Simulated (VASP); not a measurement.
# Rb: single point with LDA

The system is Rb.

```xyz
1
Lattice="-2.9298 2.9298 2.6940 2.9298 -2.9298 2.6940 2.8355 2.8355 -2.6940" Properties=species:S:1:pos:R:3 pbc="T T T"
Rb    0.0000    0.0000    0.0000
```

```yaml
Program: VASP 6.6.1
Task: single point
Functional: LDA
Potentials_or_basis: VASP PAW LDA potentials, release 64 (Rb_sv)
Cutoff: 520 eV
k_mesh: 12 × 12 × 12
Occupations: gaussian, width 0.15 eV
Spin: no spin polarisation
Dipole_correction: no
Further_INCAR_settings: ALGO = Fast; EDIFF = 1e-06; NBANDS = 10
```

The pressure is -0.4 GPa. The band gap on the k mesh is zero (an odd number of electrons rules out a gap without spin polarisation).

Stress tensor (GPa, compression positive):
```
-0.39  0.06  0.00
 0.06 -0.39  0.00
 0.00  0.00 -0.37
```

Levels at points of the mesh, in eV from the Fermi level:
| k point | band 2 | band 3 | band 4 | band 5 | band 6 | band 7 |
| --- | --- | --- | --- | --- | --- | --- |
| (0.00, 0.00, 0.00) | -12.89 | -12.88 | -12.88 | -2.00 | 3.36 | 3.65 |
| (0.50, 0.00, 0.00) | -12.99 | -12.92 | -12.88 | 0.26 | 0.91 | 2.42 |
| (0.50, 0.50, 0.00) | -12.98 | -12.91 | -12.88 | 0.05 | 0.69 | 2.79 |
| (0.00, 0.00, 0.50) | -12.99 | -12.92 | -12.88 | 0.18 | 0.83 | 2.80 |
| (0.50, 0.50, 0.50) | -12.97 | -12.95 | -12.95 | 1.20 | 1.34 | 3.08 |

It used 200 s of CPU time on 1 thread of Intel(R) Xeon(R) Processor (Emerald Rapids), on a shared host.
